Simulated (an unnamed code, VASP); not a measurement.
## Two plane-wave programs on H

The input INCAR:

```
  PREC = Accurate
  ENCUT = 520
  EDIFF = 1E-6
  ISMEAR = 0
  SIGMA = 0.1
  LREAL = F
  LASPH = T
  NELM = 60
  ALGO = Normal
  ISIF = 2
  LWAVE = F
  LCHARG = F
  GGA = PE
  NBANDS = 10
```

File KPOINTS:

```
regular mesh
0
Gamma
  6 6 4
```

POSCAR

```
H
1.0
    1.8986430000     -3.3904658500      0.0000000000
    1.8986430000      3.3904658500      0.0000000000
    0.0000000000      0.0000000000      5.0046098600
H
4
Direct
    0.6792276000      0.3207724000      0.1494572100
    0.3207724000      0.6792276000      0.6494572100
    0.3207724000      0.6792276000      0.8505427900
    0.6792276000      0.3207724000      0.3505427900
```

Input for the unnamed code:

```yaml
crystal:
  lattice:
    - [1.898643, -3.39046585, 0.0]
    - [1.898643, 3.39046585, 0.0]
    - [0.0, 0.0, 5.00460986]
  atoms:
    - { symbol: H, position: [0.6792276, 0.3207724, 0.14945721] }
    - { symbol: H, position: [0.3207724, 0.6792276, 0.64945721] }
    - { symbol: H, position: [0.3207724, 0.6792276, 0.85054279] }
    - { symbol: H, position: [0.6792276, 0.3207724, 0.35054279] }
basis:
  ecutwfc: 420
kpoints:
  mp_grid: { grid: [6, 6, 4] }
hamiltonian:
  xc: pbe
scf:
  occupations: { method: gaussian, width: 0.1 }
  lower_state_search: "off"
output:
  forces: true
  stress: true
  eigenvalues: true
```

Alike in both runs: task single point; functional PBE; k mesh 6 × 6 × 4; occupations gaussian, width 0.1 eV; no spin polarisation.

|  | VASP | unnamed code |
| --- | --- | --- |
| version | VASP 6.6.1 | unnamed code |
| potentials or method | VASP PAW PBE potentials, release 64 (H) | scalar-relativistic, plane waves, PAW |
| plane-wave cutoff (eV) | 520 | 420 |
| valence electrons in the cell | 4 | 4 |

|  | VASP | unnamed code | unnamed code less VASP |
| --- | --- | --- | --- |
| gap on the k mesh at the Fermi level (eV) | 6.30 | 6.30 | -0.001 |
| least direct gap on the mesh (eV) | 6.30 | 6.30 | -0.001 |
| pressure (GPa) | -7.1 | -7.0 | +0.10 |
| traceless stress, the component that is largest in VASP (GPa) | -14.03 | -14.03 | +0.001 |
| rms of the force components (eV/Å) | 2.431 | 2.428 | -0.0029 |

Atom by atom the forces differ by 0.003 eV/Å (rms over components).

Run times:

|  | unnamed code | VASP |
| --- | --- | --- |
| wall time | 2 s | not given |
| run on | 1 thread | 1 core |
| processor | Intel Xeon at 2.5 GHz (Skylake/Cascade Lake) | Intel Xeon 6975P-C (Granite Rapids) |
| launch command | `dft run input.yaml --threads 1 --pin off --max-ram 2560MiB --backend cpu --events-out ev --progress --plain --runs-dir out` | `mpirun -np 1 vasp_std > vasp.out` |

Each run was timed once on a host shared with other jobs, which can slow it. A run may also have computed things that aren't shown. The unnamed code was a development build. These times show the scale of the cost.
